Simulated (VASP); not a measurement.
Wanted: the native input for a VASP 6.6.1 run.

- Task: single point
- Functional: PBE
- Potentials or basis: VASP PAW PBE potentials, release 64 (Ca_sv, B, C)
- Cutoff: 520 eV
- k mesh: 6 × 6 × 2
- Occupations: gaussian, width 0.1 eV
- Spin: no spin polarisation
- Dipole correction: no
- Further INCAR settings: ALGO = Normal; EDIFF = 1e-06; NBANDS = 24

The structure of CaB3C3 lies in POSCAR:

```
CaB3C3
1.0
    3.2364099200      0.0000000000      0.0000000000
    0.0000000000      3.2364099200      0.0000000000
    0.0000000000      0.0000000000      7.8384611700
Ca B C
1 3 3
Direct
    0.0000000000      0.0000000000      0.5000000000
    0.0000000000      0.0000000000      0.0000000000
    0.5000000000      0.5000000000      0.8101845600
    0.5000000000      0.5000000000      0.1898154400
    0.0000000000      0.0000000000      0.7784946200
    0.0000000000      0.0000000000      0.2215053800
    0.5000000000      0.5000000000      0.0000000000
```

The cell was generated, and may not be a known phase.

These files were run (other wordings do the same):

INCAR

```
PREC = Accurate ; ENCUT = 520
EDIFF = 1E-6 ; ISMEAR = 0
SIGMA = 0.1 ; LREAL = False
LASPH = True ; NELM = 60
ALGO = Normal ; ISIF = 2
LWAVE = False ; LCHARG = False
GGA = PE ; NBANDS = 24
```

KPOINTS

```
Automatic mesh
0
Gamma
  6 6 2
```

Potentials or basis: VASP PAW PBE potentials, release 64 (Ca_sv, B, C).

Launch:

```sh
$ cat potpaw_PBE.64/Ca_sv/POTCAR potpaw_PBE.64/B/POTCAR potpaw_PBE.64/C/POTCAR > POTCAR
$ mpirun -np 1 vasp_std > vasp.out
```

Results of the run:

- Pressure: -15.6 GPa
- Largest force: 5.070 eV/Å
- Band gap on the k mesh: zero (an odd number of electrons rules out a gap without spin polarisation)

Caveat: the k points lie up to 0.40 Å⁻¹ apart, too coarse for converged energies and pressures of a metal; an odd number of electrons without spin polarisation forces a metal; a magnetic or distorted state may lie lower.

Wall time 28 s on 1 thread of Intel Xeon 8481C (shared host), peak memory 0.2 GiB.
